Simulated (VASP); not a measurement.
# V (P-1) in VASP: a series of runs

Runs on V. Level: PBE. Tasks: single point.

Everything below comes from runs of VASP 6.6.1. Logs are shortened: lines on timing, memory, paths and dates and some standing lists are left out, and cuts for length are marked.

## (1) The cell of the first run

The typed cell holds 1 atom: a = 2.764 Å, b = 2.587 Å, c = 2.694 Å, α = 57.81°, β = 58.52°, γ = 63.76°.

## (2) Single point, PBE, collinear spin, ferromagnetic start

The input, INCAR:

```
ALGO = Normal
EDIFF = 1E-7
ENCUT = 520
GGA = PE
ISIF = 2
ISMEAR = -1
ISPIN = 2
LASPH = True
LCHARG = False
LMAXMIX = 4
LORBIT = 11
LREAL = False
LWAVE = False
MAGMOM = 2
NBANDS = 16
NELM = 150
NUPDOWN = 2.0
PREC = Accurate
SIGMA = 0.05
```

The input, KPOINTS:

```
k-points
0
Gamma
  10 10 10
```

The input, POSCAR:

```
V
1.0
   -0.0756486300      2.0481251500      1.8548618400
    1.9021292400      0.0263380700      1.7528751400
    1.8823854000      1.9263946100      0.0460819200
V
1
Direct
    0.0000000000      0.0000000000      0.0000000000
```

Potentials or basis: VASP PAW PBE potentials, release 64 (V_sv).

Launch:

```
$ cat potpaw_PBE.64/V_sv/POTCAR > POTCAR
$ mpirun -np 1 vasp_std > vasp.out
```

OUTCAR:

```text
EDIFF = 1E-7
   ENCUT = 520
   GGA = PE
   ISIF = 2
   ISMEAR = -1
   ISPIN = 2
   LASPH = True
   LORBIT = 11
   LREAL = False
   NELM = 150
   NUPDOWN = 2.0
   PREC = Accurate

 ion  position               nearest neighbor table
   1  0.000  0.000  0.000-

  LATTYP: Found a triclinic cell.
 ALAT       =     7.4671740081
 B/A-ratio  =     1.0085986732
 C/A-ratio  =     0.8045037910
 COS(alpha) =     0.0139530322
 COS(beta)  =     0.5079664306
 COS(gamma) =     0.8674479337

  Lattice vectors:

 A1 = (  -1.8659682900,   1.7256498600,  -7.0213234200)
 A2 = (   1.9941949800,   1.6302573900,  -7.0772282000)
 A3 = (  -5.7622925100,   0.0690544000,  -1.6969703600)

Analysis of symmetry for initial positions (statically):
=====================================================================
 Subroutine PRICEL returns:
 Original cell was already a primitive cell.

 Routine SETGRP: Setting up the symmetry group for a
 triclinic supercell.

 Subroutine GETGRP returns: Found  2 space group operations
 (whereof  2 operations were pure point group operations)
 out of a pool of  2 trial point group operations.

The static configuration has the point symmetry S_2 .

Analysis of symmetry for dynamics (positions and initial velocities):
=====================================================================
 Subroutine PRICEL returns:
 Original cell was already a primitive cell.

 Routine SETGRP: Setting up the symmetry group for a
 triclinic supercell.

 Subroutine GETGRP returns: Found  2 space group operations
 (whereof  2 operations were pure point group operations)
 out of a pool of  2 trial point group operations.

The dynamic configuration has the point symmetry S_2 .

Analysis of structural, dynamic, and magnetic symmetry:
=====================================================================
 Subroutine PRICEL returns:
 Original cell was already a primitive cell.

 Routine SETGRP: Setting up the symmetry group for a
 triclinic supercell.

 Subroutine GETGRP returns: Found  2 space group operations
 (whereof  2 operations were pure point group operations)
 out of a pool of  2 trial point group operations.

The overall configuration has the point symmetry S_2 .

 Subroutine INISYM returns: Found  2 space group operations
 (whereof  2 operations are pure point group operations),
 and found     1 'primitive' translations

----------------------------------------------------------------------------------------

                                     Primitive cell

  volume of cell :      13.5385

  direct lattice vectors                    reciprocal lattice vectors
    -0.075648630  2.048125150  1.854861840    -0.249326908  0.237244140  0.266991892
     1.902129240  0.026338070  1.752875140     0.256956904 -0.258156192  0.295533939
     1.882385400  1.926394610  0.046081920     0.261568922  0.270398206 -0.287903942

  length of vectors
     2.764245248  2.586766436  2.693788138     0.435583929  0.469054132  0.473732172

  position of ions in fractional coordinates (direct lattice)
     0.000000000  0.000000000  0.000000000

  ion indices of the primitive-cell ions
   primitive index   ion index
                 1           1

----------------------------------------------------------------------------------------

 KPOINTS: k-points

Automatic generation of k-mesh.
 Grid dimensions read from file:
 generate k-points for:   10   10   10

 Generating k-lattice:

  Cartesian coordinates                     Fractional coordinates (reciprocal lattice)
    -0.024932691  0.023724414  0.026699189     0.100000000  0.000000000 -0.000000000
     0.025695690 -0.025815619  0.029553394    -0.000000000  0.100000000  0.000000000
     0.026156892  0.027039821 -0.028790394    -0.000000000 -0.000000000  0.100000000

  Length of vectors
     0.043558393  0.046905413  0.047373217

  Shift w.r.t. Gamma in fractional coordinates (k-lattice)
     0.000000000  0.000000000  0.000000000

 Subroutine IBZKPT returns following result:
 ===========================================

 Found    504 irreducible k-points:

 Following reciprocal coordinates:
            Coordinates               Weight
  0.000000  0.000000  0.000000      1.000000
  0.100000  0.000000 -0.000000      2.000000
  0.200000  0.000000 -0.000000      2.000000
  0.300000  0.000000 -0.000000      2.000000
  0.400000  0.000000 -0.000000      2.000000
  0.500000  0.000000 -0.000000      1.000000
[... 16 lines left out ...]
 -0.400000  0.200000  0.000000      2.000000
 -0.300000  0.200000  0.000000      2.000000
 [... further k-points ...]
   k-points           NKPTS =    504   k-points in BZ     NKDIM =    504   number of bands    NBANDS=     16
   number of dos      NEDOS =    301   number of ions     NIONS =      1
   total plane-waves  NPLWV =   9600
   dimension x,y,z NGX =    24 NGY =   20 NGZ =   20
   dimension x,y,z NGXF=    48 NGYF=   40 NGZF=   40
   ions per type =               1
   NGX,Y,Z   is equivalent  to a cutoff of  14.43, 12.85, 12.34 a.u.
   NGXF,Y,Z  is equivalent  to a cutoff of  28.87, 25.71, 24.69 a.u.
 SYSTEM =  unknown system
   PREC   = accura    normal or accurate (medium, high low for compatibility)
   ISTART =      0    job   : 0-new  1-cont  2-samecut
   ICHARG =      2    charge: 1-file 2-atom 10-const
   ISPIN  =      2    spin polarized calculation?
   LNONCOLLINEAR =      F non collinear calculations
   LSORBIT =      F    spin-orbit coupling
   LASPH  =      T    aspherical Exc in radial PAW
   ENCUT  =  520.0 eV  38.22 Ry    6.18 a.u.   5.14  4.81  5.01*2*pi/ulx,y,z
   NELM   =    150;   NELMIN=  2; NELMDL= -5     # of ELM steps
   EDIFF  = 0.1E-06   stopping-criterion for ELM
   LREAL  =      F    real-space projection
   EDIFFG = 0.1E-05   stopping-criterion for IOM
   NSW    =      0    number of steps for IOM
   IBRION =     -1    ionic relax: 0-MD 1-quasi-New 2-CG
   NFREE  =      0    steps in history (QN), initial steepest desc. (CG)
   ISIF   =      2    stress and relaxation
   ISYM   =      2    0-nonsym 1-usesym 2-fastsym
   POTIM  = 0.5000    time-step for ionic-motion
   TEBEG  =    0.0;   TEEND  =   0.0 temperature during run
   PSTRESS=    0.0 pullay stress
   NELECT =      13.0000    total number of electrons
   NUPDOWN=       2.0000    fix difference up-down
   EMIN   =  10.00;   EMAX   =-10.00  energy-range for DOS
   EFERMI =   0.00;   METHOD = LEGACY
   ISMEAR =    -1;   SIGMA  =   0.05  broadening in eV -4-tet -1-fermi 0-gaus
   EFERMI_NEDOS =   21; number of points for ismear=-14 and -15
   IALGO  =     38    algorithm
   IMIX   =      4    mixing-type and parameters
     AMIX     =   0.40;   BMIX     =  1.00
     AMIX_MAG =   1.60;   BMIX_MAG =  1.00
  volume/ion in A,a.u.               =      13.54        91.36
  Fermi-wavevector in a.u.,A,eV,Ry     =   1.615098  3.052093 35.491376  2.608543
  Thomas-Fermi vector in A             =   2.709901
   LORBIT       =     11    0 simple, 1 ext, 2 COOP (PROOUT), +10 PAW based schemes
   GGA     = PE    functional components
   LHFCALC =     F    Hartree Fock is set to
   AEXX    =    0.0000 exact exchange contribution
   IVDW    =     0    specifies the selected vdW correction
   LEPSILON=     F    determine dielectric tensor
   LRPA    =     F    only Hartree local field effects (RPA)
 spin polarized calculation
  energy-cutoff  :      520.00
  volume of cell :       13.54
 maximum number of plane-waves:       375
 NGX is ok and might be reduce to    24

 number of electron      12.9999995 magnetization       1.9999999

 Free energy of the ion-electron system (eV)
  ---------------------------------------------------
  ext. energy  EPLUGINS =         0.00000000
  ---------------------------------------------------
  free energy    TOTEN  =        -8.17823202 eV

  energy without entropy =       -8.16680063  energy(sigma->0) =       -8.17251633

 E-fermi :   9.5433     XC(G=0): -12.7891

 val. band max:       10.9315234998   @ k =   0.2000  -0.2000   0.2000
 cond. band min:       9.5459165800   @ k =   0.0000  -0.3000   0.3000
 fundamental gap:     -1.3856069197
 Fermi energy:        10.9317124707

 spin component 1

 k-point     1 :       0.0000    0.0000    0.0000
  band No.  band energies     occupation
      1     -54.3955      1.00000
      2     -27.8095      1.00000
      3     -27.6864      1.00000
      4     -27.6395      1.00000
      5       2.5475      1.00000
      6       8.9315      1.00000
[... 8 lines left out ...]
     15      35.9612      0.00000
     16      37.4854      0.00000
[... 419 lines left out ...]
 k-point    24 :      -0.3000    0.2000    0.0000
  band No.  band energies     occupation
      1     -54.2296      1.00000
      2     -28.3225      1.00000
      3     -28.0170      1.00000
      4     -27.8286      1.00000
      5       6.5412      1.00000
      6       8.3942      1.00000
[... 8 lines left out ...]
     15      36.7224      0.00000
     16      39.3159      0.00000

 [... further k-points ...]

 spin component 2

 k-point     1 :       0.0000    0.0000    0.0000
  band No.  band energies     occupation
      1     -52.8489      1.00000
      2     -26.2901      1.00000
      3     -26.1401      1.00000
      4     -26.0984      1.00000
      5       3.7492      1.00000
      6      10.6236      0.00000
[... 8 lines left out ...]
     15      37.1508      0.00000
     16      38.4108      0.00000
[... 419 lines left out ...]
 k-point    24 :      -0.3000    0.2000    0.0000
  band No.  band energies     occupation
      1     -52.6822      1.00000
      2     -26.8110      1.00000
      3     -26.4806      1.00000
      4     -26.2757      1.00000
      5       7.8266      1.00000
      6       9.7643      0.01191
[... 8 lines left out ...]
     15      37.9343      0.00000
     16      40.8158      0.00000

 [... further k-points ...]

------------------------ aborting loop because EDIFF is reached ----------------------------------------

  FORCE on cell =-STRESS in cart. coord.  units (eV):
  Direction    XX          YY          ZZ          XY          YZ          ZX
  --------------------------------------------------------------------------------------
  -------------------------------------------------------------------------------------
  Total        1.6650714      1.5078513      2.0681682      0.4477251     -0.8130666      0.3477932
  in kB      197.0482081    178.4424298    244.7515713     52.9847721    -96.2200881     41.1586103
  external PRESSURE =     206.7474031 kB  Pullay stress =       0.0000000 kB

 VOLUME and BASIS-vectors are now :
 -----------------------------------------------------------------------------
  energy-cutoff  :      520.00
  volume of cell :       13.54
      direct lattice vectors                 reciprocal lattice vectors
    -0.075648630  2.048125150  1.854861840    -0.249326908  0.237244140  0.266991892
     1.902129240  0.026338070  1.752875140     0.256956904 -0.258156192  0.295533939
     1.882385400  1.926394610  0.046081920     0.261568922  0.270398206 -0.287903942

 POSITION                                       TOTAL-FORCE (eV/Angst)
 -----------------------------------------------------------------------------------
      0.00000      0.00000      0.00000         0.000000      0.000000      0.000000
 -----------------------------------------------------------------------------------
    total drift:                                0.000000      0.000000      0.000000

  FREE ENERGIE OF THE ION-ELECTRON SYSTEM (eV)
  ---------------------------------------------------
  free  energy   TOTEN  =        -8.1782320220 eV

  energy  without entropy=       -8.1668006283  energy(sigma->0) =       -8.17251633

 total charge

# of ion       s       p       d       tot
------------------------------------------
    1        2.350   6.218   3.123  11.691

 magnetization (x)

# of ion       s       p       d       tot
------------------------------------------
    1        0.019   0.107   1.570   1.697
```

Run time: 4.6 min. Hardware: 1 thread of Intel Xeon 8259CL, shared host; peak memory 0.27 GiB.

What came out:

| Property | Result |
| --- | --- |
| Free energy | -8.1782 eV |
| Pressure | 20.7 GPa |
| Net moment | 2.00 μB per cell |
| Site moments | V +1.70 μB |
| Valence electrons inside the program's atomic spheres | V 11.69 |

Stress tensor (GPa, compression positive):
```
19.70  5.30  4.12
 5.30 17.84 -9.62
 4.12 -9.62 24.48
```

Caveat: the stress differs along the axes, from 18 to 24 GPa; the total moment is fixed, so each spin has its own Fermi level and the state may be an excited one.

## (3) Single point, PBE, collinear spin, ferromagnetic start

The input, INCAR:

```
PREC = Accurate ; ENCUT = 520
EDIFF = 1E-6 ; ISMEAR = -1
SIGMA = 0.05 ; LREAL = False
LASPH = True ; NELM = 150
ALGO = Normal ; ISIF = 2
LWAVE = False ; LCHARG = True
ISPIN = 2 ; MAGMOM = 2.5
LORBIT = 11 ; NUPDOWN = 2.5
LMAXMIX = 4 ; GGA = PE
LELF = True ; LVHAR = True
NBANDS = 16
```

The input, KPOINTS:

```
regular mesh
0
Gamma
  10 10 10
```

POSCAR is that of step 2.

Potentials or basis: VASP PAW PBE potentials, release 64 (V_sv).

Launch:

```
$ cat potpaw_PBE.64/V_sv/POTCAR > POTCAR
$ mpirun -np 1 vasp_std > vasp.out
```

OUTCAR:

```text
PREC = Accurate
   ENCUT = 520
   EDIFF = 1E-6
   ISMEAR = -1
   LREAL = False
   LASPH = True
   NELM = 150
   ISIF = 2
   ISPIN = 2
   LORBIT = 11
   NUPDOWN = 2.5
   GGA = PE

 ion  position               nearest neighbor table
   1  0.000  0.000  0.000-

  LATTYP: Found a triclinic cell.
 ALAT       =     7.4671740081
 B/A-ratio  =     1.0085986732
 C/A-ratio  =     0.8045037910
 COS(alpha) =     0.0139530322
 COS(beta)  =     0.5079664306
 COS(gamma) =     0.8674479337

  Lattice vectors:

 A1 = (  -1.8659682900,   1.7256498600,  -7.0213234200)
 A2 = (   1.9941949800,   1.6302573900,  -7.0772282000)
 A3 = (  -5.7622925100,   0.0690544000,  -1.6969703600)

Analysis of symmetry for initial positions (statically):
=====================================================================
 Subroutine PRICEL returns:
 Original cell was already a primitive cell.

 Routine SETGRP: Setting up the symmetry group for a
 triclinic supercell.

 Subroutine GETGRP returns: Found  2 space group operations
 (whereof  2 operations were pure point group operations)
 out of a pool of  2 trial point group operations.

The static configuration has the point symmetry S_2 .

Analysis of symmetry for dynamics (positions and initial velocities):
=====================================================================
 Subroutine PRICEL returns:
 Original cell was already a primitive cell.

 Routine SETGRP: Setting up the symmetry group for a
 triclinic supercell.

 Subroutine GETGRP returns: Found  2 space group operations
 (whereof  2 operations were pure point group operations)
 out of a pool of  2 trial point group operations.

The dynamic configuration has the point symmetry S_2 .

Analysis of structural, dynamic, and magnetic symmetry:
=====================================================================
[... 138 lines left out ...]
   LRPA    =     F    only Hartree local field effects (RPA)
 spin polarized calculation
  energy-cutoff  :      520.00
  volume of cell :       13.54
 maximum number of plane-waves:       375
 NGX is ok and might be reduce to    24

 number of electron      12.9999995 magnetization       2.4999999

 Free energy of the ion-electron system (eV)
  ---------------------------------------------------
  ext. energy  EPLUGINS =         0.00000000
  ---------------------------------------------------
  free energy    TOTEN  =        -7.78567678 eV

  energy without entropy =       -7.77378638  energy(sigma->0) =       -7.77973158

 E-fermi :   9.4791     XC(G=0): -12.7414

 val. band max:       11.2266755989   @ k =   0.1000  -0.0000   0.3000
 cond. band min:       9.4810226224   @ k =  -0.4000  -0.0000   0.3000
 fundamental gap:     -1.7456529766
 Fermi energy:        11.2271082764

 spin component 1

 k-point     1 :       0.0000    0.0000    0.0000
  band No.  band energies     occupation
      1     -54.3355      1.00000
      2     -27.7428      1.00000
      3     -27.6393      1.00000
      4     -27.6023      1.00000
      5       2.4203      1.00000
      6       8.9302      1.00000
[... 435 lines left out ...]
      5       6.4401      1.00000
      6       8.3500      1.00000
[... 8 lines left out ...]
     15      36.5792      0.00000
     16      39.2205      0.00000

 [... further k-points ...]

 spin component 2

 k-point     1 :       0.0000    0.0000    0.0000
  band No.  band energies     occupation
      1     -52.4126      1.00000
      2     -25.8562      1.00000
      3     -25.7151      1.00000
      4     -25.6830      1.00000
      5       3.9577      1.00000
      6      10.9720      0.00000
[... 435 lines left out ...]
      5       8.0708      1.00000
      6      10.0606      0.00001
[... 8 lines left out ...]
     15      38.1453      0.00000
     16      41.0794      0.00000

 [... further k-points ...]

------------------------ aborting loop because EDIFF is reached ----------------------------------------

  FORCE on cell =-STRESS in cart. coord.  units (eV):
  Direction    XX          YY          ZZ          XY          YZ          ZX
  --------------------------------------------------------------------------------------
  -------------------------------------------------------------------------------------
  Total        2.4896142      2.2818123      2.9971273      0.4972336     -0.9579432      0.3982030
  in kB      294.6264110    270.0346754    354.6866270     58.8437151   -113.3651010     47.1242172
  external PRESSURE =     306.4492378 kB  Pullay stress =       0.0000000 kB

 VOLUME and BASIS-vectors are now :
 -----------------------------------------------------------------------------
  energy-cutoff  :      520.00
  volume of cell :       13.54
      direct lattice vectors                 reciprocal lattice vectors
    -0.075648630  2.048125150  1.854861840    -0.249326908  0.237244140  0.266991892
     1.902129240  0.026338070  1.752875140     0.256956904 -0.258156192  0.295533939
     1.882385400  1.926394610  0.046081920     0.261568922  0.270398206 -0.287903942

 POSITION                                       TOTAL-FORCE (eV/Angst)
 -----------------------------------------------------------------------------------
      0.00000      0.00000      0.00000         0.000000     -0.000000     -0.000000
 -----------------------------------------------------------------------------------
    total drift:                                0.000000      0.000000      0.000000

  FREE ENERGIE OF THE ION-ELECTRON SYSTEM (eV)
  ---------------------------------------------------
  free  energy   TOTEN  =        -7.7856767838 eV

  energy  without entropy=       -7.7737863786  energy(sigma->0) =       -7.77973158

 total charge

# of ion       s       p       d       tot
------------------------------------------
    1        2.351   6.216   3.145  11.712

 magnetization (x)

# of ion       s       p       d       tot
------------------------------------------
    1        0.024   0.130   1.961   2.116
```

OSZICAR:

```text
N       E                     dE             d eps       ncg     rms          rms(c)
DAV:   1     0.956777124920E+02    0.95678E+02   -0.64815E+03 32584   0.892E+02
DAV:   2    -0.676558377694E+01   -0.10244E+03   -0.98089E+02 35584   0.272E+02
DAV:   3    -0.828528807959E+01   -0.15197E+01   -0.15176E+01 36704   0.363E+01
DAV:   4    -0.829118839805E+01   -0.59003E-02   -0.59002E-02 38568   0.237E+00
DAV:   5    -0.829124001488E+01   -0.51617E-04   -0.51617E-04 37088   0.206E-01    0.149E+01
DAV:   6    -0.773048782426E+01    0.56075E+00   -0.11328E+00 34064   0.140E+01    0.429E+00
DAV:   7    -0.776675294280E+01   -0.36265E-01   -0.11994E-01 34360   0.502E+00    0.139E+00
DAV:   8    -0.778397664569E+01   -0.17224E-01   -0.27056E-02 34232   0.203E+00    0.102E+00
DAV:   9    -0.778579900926E+01   -0.18224E-02   -0.13303E-03 37472   0.434E-01    0.455E-01
DAV:  10    -0.778565191869E+01    0.14709E-03   -0.52061E-04 37280   0.262E-01    0.333E-02
DAV:  11    -0.778567557963E+01   -0.23661E-04   -0.50720E-05 35288   0.690E-02    0.154E-02
DAV:  12    -0.778567683699E+01   -0.12574E-05   -0.38211E-06 36376   0.228E-02    0.567E-03
DAV:  13    -0.778567678378E+01    0.53206E-07   -0.34927E-07 21680   0.641E-03
   1 F= -.77856768E+01 E0= -.77797316E+01  d E =-.118904E-01  mag=     2.5000
```

Wall time 4 min (1 thread of Intel Xeon 8259CL, shared host); peak memory 0.27 GiB.

What came out:

```yaml
Free_energy: -7.7857 eV
Pressure: 30.6 GPa
Net_moment: 2.50 μB per cell
Site_moments: V +2.12 μB
Valence_electrons_inside_the_program's_atomic_spheres: V 11.71
```

Stress tensor (GPa, compression positive):
```
 29.46   5.88   4.71
  5.88  27.00 -11.34
  4.71 -11.34  35.47
```

Caveat: the stress differs along the axes, from 27 to 35 GPa; the total moment is fixed, so each spin has its own Fermi level and the state may be an excited one.

(Part 1 of 2 ends here.)
